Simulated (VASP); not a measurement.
Set up this calculation in VASP 6.6.1, as the native input.

```
Task                   : single point
Functional             : PBE
Potentials or basis    : VASP PAW PBE potentials, release 64 (Co, Si)
Cutoff                 : 520 eV
k mesh                 : 10 × 10 × 8
Occupations            : gaussian, width 0.1 eV
Spin                   : no spin polarisation
Dipole correction      : no
Further INCAR settings : ALGO = Normal; EDIFF = 1e-06; NBANDS = 26
```

The structure of CoSi2 lies in POSCAR:

```
CoSi2
1.0
    2.7201381442      2.7201381442      0.0000000000
   -2.7201381442      2.7201381442      0.0000000000
    0.0000000000      0.0000000000      5.2693669901
Co Si
2 4
Direct
    0.0000000000      0.0000000000      0.0000000000
    0.5000000000      0.5000000000      0.5000000000
    0.0000000000      0.5000000000      0.7500000000
    0.5000000000      0.0000000000      0.7500000000
    0.5000000000      0.0000000000      0.2500000000
    0.0000000000      0.5000000000      0.2500000000
```

This cell differs from its parent crystal: biaxial strain in the a-b plane: +1.5 %, then relaxed in part.

One way to write it, as run:

INCAR

```
  ALGO = Normal
  EDIFF = 1E-6
  ENCUT = 520
  GGA = PE
  ISIF = 2
  ISMEAR = 0
  LASPH = T
  LCHARG = T
  LELF = T
  LREAL = F
  LVHAR = T
  LWAVE = F
  NBANDS = 26
  NELM = 100
  PREC = Accurate
  SIGMA = 0.1
```

KPOINTS

```
k-points
0
Gamma
  10 10 8
```

Potentials or basis: VASP PAW PBE potentials, release 64 (Co, Si).

Run with:

```console
$ cat potpaw_PBE.64/Co/POTCAR potpaw_PBE.64/Si/POTCAR > POTCAR
$ mpirun -np 1 vasp_std > vasp.out
```

Results of the run:

```yaml
Pressure: -2.3 GPa
Band_gap_on_the_k_mesh: zero (bands 17 and 18 overlap by 2.81 eV)
```

Caveat: the cell differs from its parent crystal (biaxial strain in the a-b plane: +1.5 %, then relaxed in part); the run has no spin polarisation.

It took 95 s on 1 thread of Intel(R) Xeon(R) 6975P-C (Granite Rapids), with other jobs on the host, peak memory 0.3 GiB.
